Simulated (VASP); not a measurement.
Wanted: the native input for a VASP 6.6.1 run.

- Task: relaxation of the atoms
- Functional: PBE
- Potentials or basis: VASP PAW PBE potentials, release 64 (Hf_pv, O)
- Cutoff: 520 eV
- k mesh: 6 × 6 × 6
- Occupations: fermi-dirac, width 0.02 eV
- Spin: no spin polarisation
- Dipole correction: no
- Further INCAR settings: ALGO = Normal; EDIFF = 1e-07; IBRION = 2; EDIFFG = -0.02; NSW = 80

The structure of HfO2 lies in POSCAR:

```
HfO2
1.0
    0.0000000000      2.5575000000      2.5575000000
    2.5575000000      0.0000000000      2.5575000000
    2.5575000000      2.5575000000      0.0000000000
Hf O
1 2
Direct
    0.0000000000      0.0000000000      0.0000000000
    0.2500000000      0.2500000000      0.2500000000
    0.7500000000      0.7500000000      0.7500000000
```

These files were run (other wordings do the same):

INCAR

```
ALGO = Normal
EDIFF = 1E-7
EDIFFG = -0.02
ENCUT = 520
GGA = PE
GGA_COMPAT = F
IBRION = 2
ISIF = 2
ISMEAR = -1
LASPH = T
LCHARG = F
LREAL = F
LWAVE = F
NELM = 120
NELMIN = 4
NSW = 80
PREC = Accurate
SIGMA = 0.02
```

KPOINTS

```
k-points
0
Gamma
  6 6 6
```

Potentials or basis: VASP PAW PBE potentials, release 64 (Hf_pv, O).

The run is started by

```bash
$ cat potpaw_PBE.64/Hf_pv/POTCAR potpaw_PBE.64/O/POTCAR > POTCAR
$ mpirun -np 1 vasp_std > vasp.out
```

It gave:

```
Pressure after relaxing : -6.0 GPa
Band gap on the k mesh  : 3.73 eV
```

Caveat: the relaxation stopped at its first step, so nothing moved; spin-orbit coupling is left out, which moves the levels of the heavy elements.

It took 16 s on 1 thread of Intel Xeon 8481C (shared host), peak memory 0.16 GiB.
